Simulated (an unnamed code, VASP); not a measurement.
La4H in VASP and in the unnamed code

```xyz
5
Lattice="5.9696 0.0000 0.0000 0.0000 5.9696 0.0000 0.0000 0.0000 5.9696" Properties=species:S:1:pos:R:3 pbc="T T T"
La    2.9848    2.9848    2.9848
La    0.0000    2.9848    2.9848
La    2.9848    0.0000    2.9848
La    2.9848    2.9848    0.0000
H     0.0000    0.0000    0.0000
```

Change from the starting cell: species swapped into the Mn4N type (Pm-3m, No. 221).

Alike in both runs: functional PBE; k mesh 6 × 6 × 6; occupations gaussian, width 0.1 eV; no spin polarisation.

The unnamed code relaxed the structure, and its values are those at the end. VASP's run is a single point on that final structure, the one shown.

```csv
,VASP,unnamed code
version,VASP 6.6.1,unnamed code
potentials or method,"VASP PAW PBE potentials, release 64 (La, H)","scalar-relativistic, plane waves, PAW"
plane-wave cutoff (eV),520,420
valence electrons in the cell,45,45
```

```csv
,VASP,unnamed code,unnamed code less VASP
gap on the k mesh at the Fermi level (eV),none,none,-
pressure (GPa),0.0,0.0,+0.02
```

A gap of «none» marks a metal or a gap that the smearing closes.

Spin-orbit coupling is off throughout.

How long it took:

- unnamed code: 28 s of wall time on 1 thread of an Intel Xeon Platinum 8488C (Sapphire Rapids), started by `dft run input.yaml --threads 1 --pin off --max-ram 2048MiB --backend cpu --events-out ev --progress --plain --runs-dir out`.

Each time is that of a single run on a shared host, so it is rough. The unnamed code's time covers its whole relaxation, of 4 steps. The unnamed code was a development build. These times show the scale of the cost.
